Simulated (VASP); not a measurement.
# Sn2Te3Se (P6/mmm) in VASP: further runs, part 4 of 4

VASP 6.6.1.

### Step 7. Single point, PBE

This run uses another cell than the first one, of 45.26 Å³/atom.

File INCAR:

```
PREC = Accurate ; ENCUT = 520
EDIFF = 1E-6 ; ISMEAR = 0
SIGMA = 0.1 ; LREAL = F
LASPH = T ; NELM = 60
ALGO = Normal ; ISIF = 2
LWAVE = F ; LCHARG = F
GGA = PE ; NBANDS = 35
```

File KPOINTS:

```
regular mesh
0
Gamma
  6 6 14
```

File POSCAR:

```
Sn2Te3Se
1.0
   10.2104449212      0.0000000000      0.0000000000
   -5.1052224606      8.8425046857      0.0000000000
    0.0000000000      0.0000000000      3.0076370664
Sn Te Se
2 3 1
Direct
    0.3333333333      0.6666666667      0.5000000000
    0.6666666667      0.3333333333      0.5000000000
    0.5000000000      0.0000000000      0.5000000000
    0.0000000000      0.5000000000      0.5000000000
    0.5000000000      0.5000000000      0.5000000000
    0.0000000000      0.0000000000      0.5000000000
```

Potentials or basis: VASP PAW PBE potentials, release 64 (Sn_d, Te, Se).

Run with:

```console
> cat potpaw_PBE.64/Sn_d/POTCAR potpaw_PBE.64/Te/POTCAR potpaw_PBE.64/Se/POTCAR > POTCAR
> mpirun -np 1 vasp_std > vasp.out
```

OUTCAR:

```text
PREC = Accurate
   ENCUT = 520
   EDIFF = 1E-6
   ISMEAR = 0
   LREAL = F
   LASPH = T
   NELM = 60
   ISIF = 2
   GGA = PE

 ion  position               nearest neighbor table
   1  0.333  0.667  0.500-   3 2.95   4 2.95   5 2.95
   2  0.667  0.333  0.500-   3 2.95   4 2.95   5 2.95
   3  0.500  0.000  0.500-   1 2.95   2 2.95
   4  0.000  0.500  0.500-   1 2.95   2 2.95
   5  0.500  0.500  0.500-   1 2.95   2 2.95
   6  0.000  0.000  0.500-

  LATTYP: Found a hexagonal cell.
 ALAT       =    10.2104449212
 C/A-ratio  =     0.2945647413

  Lattice vectors:

 A1 = (  10.2104449212,   0.0000000000,   0.0000000000)
 A2 = (  -5.1052224606,   8.8425046857,   0.0000000000)
 A3 = (   0.0000000000,   0.0000000000,   3.0076370664)

Analysis of symmetry for initial positions (statically):
=====================================================================
 Subroutine PRICEL returns:
 Original cell was already a primitive cell.

 Routine SETGRP: Setting up the symmetry group for a
 hexagonal supercell.

 Subroutine GETGRP returns: Found 24 space group operations
 (whereof 24 operations were pure point group operations)
 out of a pool of 24 trial point group operations.

The static configuration has the point symmetry D_6h.

Analysis of symmetry for dynamics (positions and initial velocities):
=====================================================================
 Subroutine PRICEL returns:
 Original cell was already a primitive cell.

 Routine SETGRP: Setting up the symmetry group for a
 hexagonal supercell.

 Subroutine GETGRP returns: Found 24 space group operations
 (whereof 24 operations were pure point group operations)
 out of a pool of 24 trial point group operations.

The dynamic configuration has the point symmetry D_6h.

 Subroutine INISYM returns: Found 24 space group operations
 (whereof 24 operations are pure point group operations),
 and found     1 'primitive' translations

----------------------------------------------------------------------------------------

                                     Primitive cell

  volume of cell :     271.5472

  direct lattice vectors                    reciprocal lattice vectors
    10.210444921  0.000000000  0.000000000     0.097938925  0.056545065  0.000000000
    -5.105222461  8.842504686  0.000000000     0.000000000  0.113090129  0.000000000
     0.000000000  0.000000000  3.007637066     0.000000000  0.000000000  0.332486925

  length of vectors
    10.210444921 10.210444921  3.007637066     0.113090129  0.113090129  0.332486925

  position of ions in fractional coordinates (direct lattice)
     0.333333333  0.666666667  0.500000000
     0.666666667  0.333333333  0.500000000
     0.500000000  0.000000000  0.500000000
     0.000000000  0.500000000  0.500000000
     0.500000000  0.500000000  0.500000000
     0.000000000  0.000000000  0.500000000

  ion indices of the primitive-cell ions
   primitive index   ion index
                 1           1
                 2           2
                 3           3
                 4           4
                 5           5
                 6           6

----------------------------------------------------------------------------------------

 KPOINTS: regular mesh

Automatic generation of k-mesh.
 Grid dimensions read from file:
 generate k-points for:    6    6   14

 Generating k-lattice:

  Cartesian coordinates                     Fractional coordinates (reciprocal lattice)
     0.016323154  0.009424177  0.000000000     0.166666667  0.000000000  0.000000000
     0.000000000  0.018848355  0.000000000     0.000000000  0.166666667  0.000000000
     0.000000000  0.000000000  0.023749066     0.000000000  0.000000000  0.071428571

  Length of vectors
     0.018848355  0.018848355  0.023749066

  Shift w.r.t. Gamma in fractional coordinates (k-lattice)
     0.000000000  0.000000000  0.000000000

 Subroutine IBZKPT returns following result:
 ===========================================

 Found     56 irreducible k-points:

 Following reciprocal coordinates:
            Coordinates               Weight
  0.000000  0.000000  0.000000      1.000000
  0.166667 -0.000000  0.000000      6.000000
  0.333333  0.000000  0.000000      6.000000
  0.500000 -0.000000  0.000000      3.000000
  0.166667  0.166667  0.000000      6.000000
  0.333333  0.166667  0.000000     12.000000
[... 16 lines left out ...]
  0.166667 -0.000000  0.214286     12.000000
  0.333333  0.000000  0.214286     12.000000
 [... further k-points ...]
   k-points           NKPTS =     56   k-points in BZ     NKDIM =     56   number of bands    NBANDS=     35
   number of dos      NEDOS =    301   number of ions     NIONS =      6
   total plane-waves  NPLWV = 153600
   dimension x,y,z NGX =    80 NGY =   80 NGZ =   24
   dimension x,y,z NGXF=   160 NGYF=  160 NGZF=   48
   ions per type =               2   3   1
   NGX,Y,Z   is equivalent  to a cutoff of  13.03, 13.03, 13.27 a.u.
   NGXF,Y,Z  is equivalent  to a cutoff of  26.05, 26.05, 26.53 a.u.
 SYSTEM =  unknown system
   PREC   = accura    normal or accurate (medium, high low for compatibility)
   ISTART =      0    job   : 0-new  1-cont  2-samecut
   ICHARG =      2    charge: 1-file 2-atom 10-const
   ISPIN  =      1    spin polarized calculation?
   LNONCOLLINEAR =      F non collinear calculations
   LSORBIT =      F    spin-orbit coupling
   LASPH  =      T    aspherical Exc in radial PAW
   ENCUT  =  520.0 eV  38.22 Ry    6.18 a.u.  18.98 18.98  5.59*2*pi/ulx,y,z
   NELM   =     60;   NELMIN=  2; NELMDL= -5     # of ELM steps
   EDIFF  = 0.1E-05   stopping-criterion for ELM
   LREAL  =      F    real-space projection
   EDIFFG = 0.1E-04   stopping-criterion for IOM
   NSW    =      0    number of steps for IOM
   IBRION =     -1    ionic relax: 0-MD 1-quasi-New 2-CG
   NFREE  =      0    steps in history (QN), initial steepest desc. (CG)
   ISIF   =      2    stress and relaxation
   ISYM   =      2    0-nonsym 1-usesym 2-fastsym
   POTIM  = 0.5000    time-step for ionic-motion
   TEBEG  =    0.0;   TEEND  =   0.0 temperature during run
   PSTRESS=    0.0 pullay stress
   NELECT =      52.0000    total number of electrons
   NUPDOWN=      -1.0000    fix difference up-down
   EMIN   =  10.00;   EMAX   =-10.00  energy-range for DOS
   EFERMI =   0.00;   METHOD = LEGACY
   ISMEAR =     0;   SIGMA  =   0.10  broadening in eV -4-tet -1-fermi 0-gaus
   EFERMI_NEDOS =   21; number of points for ismear=-14 and -15
   IALGO  =     38    algorithm
   IMIX   =      4    mixing-type and parameters
     AMIX     =   0.40;   BMIX     =  1.00
     AMIX_MAG =   1.60;   BMIX_MAG =  1.00
  volume/ion in A,a.u.               =      45.26       305.42
  Fermi-wavevector in a.u.,A,eV,Ry     =   0.943614  1.783171 12.114715  0.890406
  Thomas-Fermi vector in A             =   2.071338
   LORBIT       =      0    0 simple, 1 ext, 2 COOP (PROOUT), +10 PAW based schemes
   GGA     = PE    functional components
   LHFCALC =     F    Hartree Fock is set to
   AEXX    =    0.0000 exact exchange contribution
   IVDW    =     0    specifies the selected vdW correction
   LEPSILON=     F    determine dielectric tensor
   LRPA    =     F    only Hartree local field effects (RPA)
 non-spin polarized calculation
 Gauss-broadening in eV      SIGMA  =   0.10
  energy-cutoff  :      520.00
  volume of cell :      271.55
 maximum number of plane-waves:      7353
 NGX is ok and might be reduce to    80

 number of electron      52.0000010 magnetization

 Free energy of the ion-electron system (eV)
  ---------------------------------------------------
  ext. energy  EPLUGINS =         0.00000000
  ---------------------------------------------------
  free energy    TOTEN  =       -18.96958101 eV

  energy without entropy =      -18.93480889  energy(sigma->0) =      -18.95219495

 E-fermi :   2.0401     XC(G=0):  -7.3106

 val. band max:        2.0378853392   @ k =   0.1667  -0.0000   0.0000
 cond. band min:       2.0413777819   @ k =   0.1667   0.1667   0.4286
 fundamental gap:      0.0034924427
 Fermi energy:         2.0400699065

 k-point     1 :       0.0000    0.0000    0.0000
  band No.  band energies     occupation
      1     -19.8061      2.00000
      2     -19.8057      2.00000
      3     -19.6668      2.00000
      4     -19.6668      2.00000
      5     -19.6657      2.00000
      6     -19.6657      2.00000
[... 901 lines left out ...]
     34       6.0991      0.00000
     35       7.1396      0.00000

 [... further k-points ...]
[... 5 lines left out ...]
  --------------------------------------------------------------------------------------
  -------------------------------------------------------------------------------------
  Total       -0.0280300     -0.0280300     -0.0551289      0.0000000      0.0000000      0.0000000
  in kB       -0.1653819     -0.1653819     -0.3252704      0.0000000      0.0000000      0.0000000
  external PRESSURE =      -0.2186781 kB  Pullay stress =       0.0000000 kB

 VOLUME and BASIS-vectors are now :
 -----------------------------------------------------------------------------
  energy-cutoff  :      520.00
  volume of cell :      271.55
      direct lattice vectors                 reciprocal lattice vectors
    10.210444921  0.000000000  0.000000000     0.097938925  0.056545065  0.000000000
    -5.105222461  8.842504686  0.000000000     0.000000000  0.113090129  0.000000000
     0.000000000  0.000000000  3.007637066     0.000000000  0.000000000  0.332486925

 POSITION                                       TOTAL-FORCE (eV/Angst)
 -----------------------------------------------------------------------------------
     -0.00000      5.89500      1.50382         0.000000      0.000000      0.000000
      5.10522      2.94750      1.50382        -0.000000     -0.000000      0.000000
      5.10522      0.00000      1.50382        -0.000000      0.000000      0.000000
     -2.55261      4.42125      1.50382        -0.000000      0.000000      0.000000
      2.55261      4.42125      1.50382        -0.000000      0.000000      0.000000
      0.00000      0.00000      1.50382        -0.000000      0.000000      0.000000
 -----------------------------------------------------------------------------------
    total drift:                               -0.000000      0.000000     -0.000000

  FREE ENERGIE OF THE ION-ELECTRON SYSTEM (eV)
  ---------------------------------------------------
  free  energy   TOTEN  =       -18.9695810118 eV

  energy  without entropy=      -18.9348088938  energy(sigma->0) =      -18.95219495
```

OSZICAR:

```text
N       E                     dE             d eps       ncg     rms          rms(c)
DAV:   1     0.415755029596E+03    0.41576E+03   -0.22188E+04  3920   0.143E+03
DAV:   2     0.363550586775E+02   -0.37940E+03   -0.36612E+03  4307   0.332E+02
DAV:   3    -0.167221920297E+02   -0.53077E+02   -0.51500E+02  4852   0.136E+02
[... 11 lines left out ...]
DAV:  15    -0.189695814864E+02    0.62394E-04   -0.85171E-05  3775   0.231E-02    0.184E-02
DAV:  16    -0.189695875380E+02   -0.60516E-05   -0.30729E-05  3809   0.148E-02    0.297E-02
DAV:  17    -0.189695832359E+02    0.43022E-05   -0.32030E-06  3366   0.564E-03    0.216E-02
DAV:  18    -0.189695817576E+02    0.14782E-05   -0.65097E-07  2197   0.238E-03    0.130E-02
DAV:  19    -0.189695810118E+02    0.74580E-06   -0.71772E-07  2169   0.413E-03
   1 F= -.18969581E+02 E0= -.18952195E+02  d E =-.347721E-01
```

stdout:

```text
POSCAR found type information on POSCAR SnTeSe
 POSCAR found :  3 types and       6 ions
 scaLAPACK will be used
 LDA part: xc-table for (Slater+PW92), standard interpolation
 POSCAR, INCAR and KPOINTS ok, starting setup
 FFT: planning ... GRIDC
 FFT: planning ... GRID_SOFT
 FFT: planning ... GRID
 WAVECAR not read
 entering main loop
```

Wall time 21 min (1 thread of Intel Xeon 8259CL, shared host); peak memory 0.71 GiB.

What came out:

* Free energy: -18.9696 eV
* Pressure: 0.0 GPa
* Band gap on the k mesh: zero (bands 26 and 27 overlap by 2.98 eV)

Caveat: spin-orbit coupling is left out, which moves the levels of the heavy elements.

### Step 8. Summary

| task | cell | k mesh | cutoff (eV) | gap on the mesh (eV) | pressure (GPa) | relaxed volume (Å³/atom) |
| --- | --- | --- | --- | --- | --- | --- |
| single point | a = 6.871, b = 6.871, c = 5.237 Å, angles 90.0, 90.0, 120.0°, 6 atoms | 3 × 3 × 4 | 520 | none | 81.9 | - |
| single point | a = 10.542, b = 10.542, c = 2.862 Å, angles 90.0, 90.0, 120.0°, 6 atoms | 3 × 3 × 6 | 520 | none | 0.0 | - |
| single point | a = 10.172, b = 10.172, c = 3.076 Å, angles 90.0, 90.0, 120.0°, 6 atoms | 3 × 3 × 4 | 520 | none | 0.0 | - |
| relaxation of cell and atoms | relaxed from a = 6.871, b = 6.871, c = 5.237 Å, angles 90.0, 90.0, 120.0°, 6 atoms | 3 × 3 × 4 | 600 | none | -0.1 | 69.66 |
| relaxation of cell and atoms | relaxed from a = 10.172, b = 10.172, c = 3.076 Å, angles 90.0, 90.0, 120.0°, 6 atoms | 3 × 3 × 6 | 600 | none | 0.0 | 45.87 |
| single point | a = 10.210, b = 10.210, c = 3.008 Å, angles 90.0, 90.0, 120.0°, 6 atoms | 6 × 6 × 14 | 520 | none | 0.0 | - |

Alike in all rows: level PBE; potentials or basis VASP PAW PBE potentials, release 64 (Sn_d, Te, Se); no spin polarisation; smearing gaussian 0.1 eV.

Caveats: some runs use coarse meshes; spin-orbit coupling is left out, which moves the levels of the heavy elements; semilocal functionals underestimate gaps, and a narrow one can read as zero (at least some runs); the stress differs along the axes, from 0 to 123 GPa (at least some runs); the volume moved by over 15 % at a fixed basis, so the end points are rough (at least some runs).

Absolute energies hang on the potentials; compare differences alone.

The gap in the log of VASP goes by the Fermi energy; the results here count the filled bands.